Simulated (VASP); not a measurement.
# Bi2Te3 (R-3m) in VASP: single point with LDA

Aim: the single point of Bi2Te3 with LDA.

Program: VASP 6.6.1. These are calculated values, not measurements. Logs are shortened: lines on timing, memory, paths and dates and some standing lists are left out, and cuts for length are marked.

## (1) The cell of the first run

It takes space group R-3m (No. 166, trigonal). Conventional cell: a = 4.354 Å, b = 4.354 Å, c = 29.864 Å, α = 90.00°, β = 90.00°, γ = 120.00°. Bi (site symmetry 3m) has 6 Te at 3.04 to 3.21 Å within 4.0 Å. Within 4.5 Å of Te (site symmetry -3m) lie 6 Bi at 3.21 Å and 12 Te at 4.35 to 4.48 Å. Within 4.0 Å of Te (site symmetry 3m) lie 3 Bi at 3.04 Å and 3 Te at 3.56 Å.

## (2) Single point, LDA

INCAR reads:

```
PREC = Accurate
ENCUT = 520
EDIFF = 1E-6
ISMEAR = 0
SIGMA = 0.02
LREAL = F
LASPH = T
NELM = 100
ALGO = Normal
ISIF = 2
LWAVE = F
LCHARG = F
GGA = CA
NBANDS = 32
```

KPOINTS reads:

```
regular mesh
0
Gamma
  8 8 8
```

POSCAR reads:

```
Bi2Te3
1.0
    2.1768517218      1.2568059275      9.9545154161
   -2.1768517218      1.2568059275      9.9545154161
    0.0000000000     -2.5136118551      9.9545154161
Bi Te
2 3
Direct
    0.4002650003      0.4002650003      0.4002650003
    0.5997349997      0.5997349997      0.5997349997
    0.0000000000      0.0000000000      0.0000000000
    0.2089594474      0.2089594474      0.2089594474
    0.7910405526      0.7910405526      0.7910405526
```

Potentials or basis: VASP PAW LDA potentials, release 64 (Bi_d, Te).

Started as:

```
$ cat potpaw_LDA.64/Bi_d/POTCAR potpaw_LDA.64/Te/POTCAR > POTCAR
$ mpirun -np 1 vasp_std > vasp.out
```

OUTCAR:

```text
PREC = Accurate
   ENCUT = 520
   EDIFF = 1E-6
   ISMEAR = 0
   LREAL = F
   LASPH = T
   NELM = 100
   ISIF = 2
   GGA = CA

 ion  position               nearest neighbor table
   1  0.400  0.400  0.400-   5 3.04   5 3.04   5 3.04   3 3.21   3 3.21   3 3.21
   2  0.600  0.600  0.600-   4 3.04   4 3.04   4 3.04   3 3.21   3 3.21   3 3.21
   3  0.000  0.000  0.000-   2 3.21   1 3.21   2 3.21   2 3.21   1 3.21   1 3.21
   4  0.209  0.209  0.209-   2 3.04   2 3.04   2 3.04   5 3.56   5 3.56   5 3.56
   5  0.791  0.791  0.791-   1 3.04   1 3.04   1 3.04   4 3.56   4 3.56   4 3.56

  LATTYP: Found a trigonal (rhomboedric) cell.
 ALAT       =    10.2669675040
 COS(alpha) =     0.9100909692

  Lattice vectors:

 A1 = (   2.1768517218,   1.2568059275,   9.9545154161)
 A2 = (  -2.1768517218,   1.2568059275,   9.9545154161)
 A3 = (   0.0000000000,  -2.5136118551,   9.9545154161)

Analysis of symmetry for initial positions (statically):
=====================================================================
 Subroutine PRICEL returns:
 Original cell was already a primitive cell.

 Routine SETGRP: Setting up the symmetry group for a
 trigonal (rhombohedral) supercell.

 Subroutine GETGRP returns: Found 12 space group operations
 (whereof 12 operations were pure point group operations)
 out of a pool of 12 trial point group operations.

The static configuration has the point symmetry D_3d.

Analysis of symmetry for dynamics (positions and initial velocities):
=====================================================================
 Subroutine PRICEL returns:
 Original cell was already a primitive cell.

 Routine SETGRP: Setting up the symmetry group for a
 trigonal (rhombohedral) supercell.

 Subroutine GETGRP returns: Found 12 space group operations
 (whereof 12 operations were pure point group operations)
 out of a pool of 12 trial point group operations.

The dynamic configuration has the point symmetry D_3d.

 Subroutine INISYM returns: Found 12 space group operations
 (whereof 12 operations are pure point group operations),
 and found     1 'primitive' translations

----------------------------------------------------------------------------------------

                                     Primitive cell

  volume of cell :     163.4062

  direct lattice vectors                    reciprocal lattice vectors
     2.176851722  1.256805928  9.954515416     0.229689508  0.132611299  0.033485641
    -2.176851722  1.256805928  9.954515416    -0.229689508  0.132611299  0.033485641
     0.000000000 -2.513611855  9.954515416     0.000000000 -0.265222598  0.033485641

  length of vectors
    10.266967504 10.266967504 10.266967504     0.267328103  0.267328103  0.267328103

  position of ions in fractional coordinates (direct lattice)
     0.400265000  0.400265000  0.400265000
     0.599735000  0.599735000  0.599735000
     0.000000000  0.000000000  0.000000000
     0.208959447  0.208959447  0.208959447
     0.791040553  0.791040553  0.791040553

  ion indices of the primitive-cell ions
   primitive index   ion index
                 1           1
                 2           2
                 3           3
                 4           4
                 5           5

----------------------------------------------------------------------------------------

 KPOINTS: regular mesh

Automatic generation of k-mesh.
 Grid dimensions read from file:
 generate k-points for:    8    8    8

 Generating k-lattice:

  Cartesian coordinates                     Fractional coordinates (reciprocal lattice)
     0.028711188  0.016576412  0.004185705     0.125000000  0.000000000  0.000000000
    -0.028711188  0.016576412  0.004185705     0.000000000  0.125000000  0.000000000
     0.000000000 -0.033152825  0.004185705     0.000000000  0.000000000  0.125000000

  Length of vectors
     0.033416013  0.033416013  0.033416013

  Shift w.r.t. Gamma in fractional coordinates (k-lattice)
     0.000000000  0.000000000  0.000000000

 Subroutine IBZKPT returns following result:
 ===========================================

 Found     65 irreducible k-points:

 Following reciprocal coordinates:
            Coordinates               Weight
  0.000000  0.000000  0.000000      1.000000
  0.125000 -0.000000 -0.000000      6.000000
  0.250000 -0.000000 -0.000000      6.000000
  0.375000  0.000000 -0.000000      6.000000
  0.500000 -0.000000 -0.000000      3.000000
  0.125000  0.125000 -0.000000      6.000000
[... 16 lines left out ...]
  0.250000  0.125000  0.125000      6.000000
  0.375000  0.125000  0.125000      6.000000
 [... further k-points ...]
   k-points           NKPTS =     65   k-points in BZ     NKDIM =     65   number of bands    NBANDS=     32
   number of dos      NEDOS =    301   number of ions     NIONS =      5
   total plane-waves  NPLWV = 512000
   dimension x,y,z NGX =    80 NGY =   80 NGZ =   80
   dimension x,y,z NGXF=   160 NGYF=  160 NGZF=  160
   ions per type =               2   3
   NGX,Y,Z   is equivalent  to a cutoff of  12.95, 12.95, 12.95 a.u.
   NGXF,Y,Z  is equivalent  to a cutoff of  25.91, 25.91, 25.91 a.u.
 SYSTEM =  unknown system
   PREC   = accura    normal or accurate (medium, high low for compatibility)
   ISTART =      0    job   : 0-new  1-cont  2-samecut
   ICHARG =      2    charge: 1-file 2-atom 10-const
   ISPIN  =      1    spin polarized calculation?
   LNONCOLLINEAR =      F non collinear calculations
   LSORBIT =      F    spin-orbit coupling
   LASPH  =      T    aspherical Exc in radial PAW
   ENCUT  =  520.0 eV  38.22 Ry    6.18 a.u.  19.09 19.09 19.09*2*pi/ulx,y,z
   NELM   =    100;   NELMIN=  2; NELMDL= -5     # of ELM steps
   EDIFF  = 0.1E-05   stopping-criterion for ELM
   LREAL  =      F    real-space projection
   EDIFFG = 0.1E-04   stopping-criterion for IOM
   NSW    =      0    number of steps for IOM
   IBRION =     -1    ionic relax: 0-MD 1-quasi-New 2-CG
   NFREE  =      0    steps in history (QN), initial steepest desc. (CG)
   ISIF   =      2    stress and relaxation
   ISYM   =      2    0-nonsym 1-usesym 2-fastsym
   POTIM  = 0.5000    time-step for ionic-motion
   TEBEG  =    0.0;   TEEND  =   0.0 temperature during run
   PSTRESS=    0.0 pullay stress
   NELECT =      48.0000    total number of electrons
   NUPDOWN=      -1.0000    fix difference up-down
   EMIN   =  10.00;   EMAX   =-10.00  energy-range for DOS
   EFERMI =   0.00;   METHOD = LEGACY
   ISMEAR =     0;   SIGMA  =   0.02  broadening in eV -4-tet -1-fermi 0-gaus
   EFERMI_NEDOS =   21; number of points for ismear=-14 and -15
   IALGO  =     38    algorithm
   IMIX   =      4    mixing-type and parameters
     AMIX     =   0.40;   BMIX     =  1.00
     AMIX_MAG =   1.60;   BMIX_MAG =  1.00
  volume/ion in A,a.u.               =      32.68       220.54
  Fermi-wavevector in a.u.,A,eV,Ry     =   1.088259  2.056512 16.113496  1.184309
  Thomas-Fermi vector in A             =   2.224437
   LORBIT       =      0    0 simple, 1 ext, 2 COOP (PROOUT), +10 PAW based schemes
   GGA     = CA    functional components
   LHFCALC =     F    Hartree Fock is set to
   AEXX    =    0.0000 exact exchange contribution
   IVDW    =     0    specifies the selected vdW correction
   LEPSILON=     F    determine dielectric tensor
   LRPA    =     F    only Hartree local field effects (RPA)
 non-spin polarized calculation
 Gauss-broadening in eV      SIGMA  =   0.02
  energy-cutoff  :      520.00
  volume of cell :      163.41
 maximum number of plane-waves:      4426
 NGX is ok and might be reduce to    80

 number of electron      48.0000002 magnetization

 Free energy of the ion-electron system (eV)
  ---------------------------------------------------
  ext. energy  EPLUGINS =         0.00000000
  ---------------------------------------------------
  free energy    TOTEN  =       -21.60626365 eV

  energy without entropy =      -21.60626365  energy(sigma->0) =      -21.60626365

 E-fermi :   6.5766     XC(G=0):  -9.7378

 val. band max:        6.5088867904   @ k =   0.0000   0.0000   0.0000
 cond. band min:       6.6442614631   @ k =   0.0000   0.0000   0.0000
 fundamental gap:      0.1353746727
 Fermi energy:         6.5765511621

 k-point     1 :       0.0000    0.0000    0.0000
  band No.  band energies     occupation
      1     -16.6799      2.00000
      2     -16.6799      2.00000
      3     -16.6780      2.00000
      4     -16.6780      2.00000
      5     -16.6653      2.00000
      6     -16.6637      2.00000
[... 24 lines left out ...]
     31      11.2373      0.00000
     32      11.6664      0.00000

 k-point     2 :       0.1250   -0.0000   -0.0000
  band No.  band energies     occupation
      1     -16.6816      2.00000
      2     -16.6795      2.00000
      3     -16.6785      2.00000
      4     -16.6766      2.00000
      5     -16.6643      2.00000
      6     -16.6629      2.00000
[... 24 lines left out ...]
     31      10.7616      0.00000
     32      11.2850      0.00000

 k-point     3 :       0.2500   -0.0000   -0.0000
  band No.  band energies     occupation
      1     -16.6863      2.00000
      2     -16.6834      2.00000
      3     -16.6761      2.00000
      4     -16.6740      2.00000
      5     -16.6650      2.00000
      6     -16.6625      2.00000
[... 24 lines left out ...]
     31      10.4309      0.00000
     32      11.7587      0.00000

 k-point     4 :       0.3750    0.0000   -0.0000
  band No.  band energies     occupation
      1     -16.6912      2.00000
      2     -16.6876      2.00000
      3     -16.6752      2.00000
      4     -16.6722      2.00000
      5     -16.6668      2.00000
      6     -16.6641      2.00000
[... 24 lines left out ...]
     31      10.6427      0.00000
     32      11.3672      0.00000

 k-point     5 :       0.5000   -0.0000   -0.0000
  band No.  band energies     occupation
      1     -16.6932      2.00000
      2     -16.6894      2.00000
      3     -16.6751      2.00000
      4     -16.6717      2.00000
      5     -16.6675      2.00000
      6     -16.6648      2.00000
[... 584 lines left out ...]
     31      11.7187      0.00000
     32      12.2106      0.00000

 k-point    22 :       0.1250    0.1250    0.1250
  band No.  band energies     occupation
      1     -16.6799      2.00000
      2     -16.6799      2.00000
      3     -16.6780      2.00000
      4     -16.6780      2.00000
      5     -16.6653      2.00000
      6     -16.6637      2.00000
[... 24 lines left out ...]
     31      11.2142      0.00000
     32      11.6937      0.00000

 k-point    23 :       0.2500    0.1250    0.1250
  band No.  band energies     occupation
      1     -16.6816      2.00000
      2     -16.6795      2.00000
      3     -16.6785      2.00000
      4     -16.6767      2.00000
      5     -16.6642      2.00000
      6     -16.6629      2.00000
[... 24 lines left out ...]
     31      10.7303      0.00000
     32      11.4620      0.00000

 k-point    24 :       0.3750    0.1250    0.1250
  band No.  band energies     occupation
      1     -16.6863      2.00000
      2     -16.6834      2.00000
      3     -16.6761      2.00000
      4     -16.6740      2.00000
      5     -16.6650      2.00000
      6     -16.6625      2.00000
[... 24 lines left out ...]
     31      10.4123      0.00000
     32      11.7050      0.00000

 [... further k-points ...]

------------------------ aborting loop because EDIFF is reached ----------------------------------------

  FORCE on cell =-STRESS in cart. coord.  units (eV):
  Direction    XX          YY          ZZ          XY          YZ          ZX
  --------------------------------------------------------------------------------------
  -------------------------------------------------------------------------------------
  Total        0.1223207      0.1223207      0.1332375      0.0000000     -0.0000000      0.0000000
  in kB        1.1993390      1.1993390      1.3063769      0.0000000     -0.0000000      0.0000000
  external PRESSURE =       1.2350183 kB  Pullay stress =       0.0000000 kB

 VOLUME and BASIS-vectors are now :
 -----------------------------------------------------------------------------
  energy-cutoff  :      520.00
  volume of cell :      163.41
      direct lattice vectors                 reciprocal lattice vectors
     2.176851722  1.256805928  9.954515416     0.229689508  0.132611299  0.033485641
    -2.176851722  1.256805928  9.954515416    -0.229689508  0.132611299  0.033485641
     0.000000000 -2.513611855  9.954515416     0.000000000 -0.265222598  0.033485641

 POSITION                                       TOTAL-FORCE (eV/Angst)
 -----------------------------------------------------------------------------------
      0.00000     -0.00000     11.95333        -0.000000      0.000000     -0.018353
      0.00000     -0.00000     17.91021        -0.000000     -0.000000      0.018353
      0.00000      0.00000      0.00000         0.000000     -0.000000     -0.000000
      0.00000     -0.00000      6.24027        -0.000000      0.000000     -0.034809
      0.00000     -0.00000     23.62328        -0.000000     -0.000000      0.034809
 -----------------------------------------------------------------------------------
    total drift:                               -0.000000      0.000000     -0.000000

  FREE ENERGIE OF THE ION-ELECTRON SYSTEM (eV)
  ---------------------------------------------------
  free  energy   TOTEN  =       -21.6062636476 eV

  energy  without entropy=      -21.6062636471  energy(sigma->0) =      -21.60626365
```

Wall time 31 min (1 thread of Intel Xeon Platinum 8259CL at 2.50GHz (Skylake/Cascade Lake), shared host); peak memory 0.83 GiB.

What came out:

```
Free energy            : -21.6063 eV
Pressure               : 0.1 GPa
Largest force          : 0.035 eV/Å
Band gap on the k mesh : 0.14 eV
```

Forces on the atoms (eV/Å):
```
Bi   0.000  0.000 -0.018
Bi   0.000  0.000  0.018
Te   0.000  0.000  0.000
Te   0.000  0.000 -0.035
Te   0.000  0.000  0.035
```

Levels at points of the mesh, in eV from the valence-band top:
```csv
k point,band 20,band 21,band 22,band 23,band 24,band 25,band 26,band 27,band 28,band 29
"(0.00, 0.00, 0.00)",-1.87,-1.87,-0.96,-0.96,0.00,0.14,0.51,0.51,1.88,2.09
"(0.50, 0.00, 0.00)",-3.35,-3.13,-2.57,-0.97,-0.50,0.46,0.95,2.68,2.87,3.20
"(0.50, 0.50, 0.00)",-2.50,-2.13,-1.89,-1.70,-0.93,0.79,1.46,2.08,2.64,2.71
"(0.50, 0.50, 0.50)",-1.54,-1.54,-1.29,-1.29,-0.48,0.77,1.07,1.07,1.56,1.56
```

Caveat: spin-orbit coupling is left out, which moves the levels of the heavy elements.
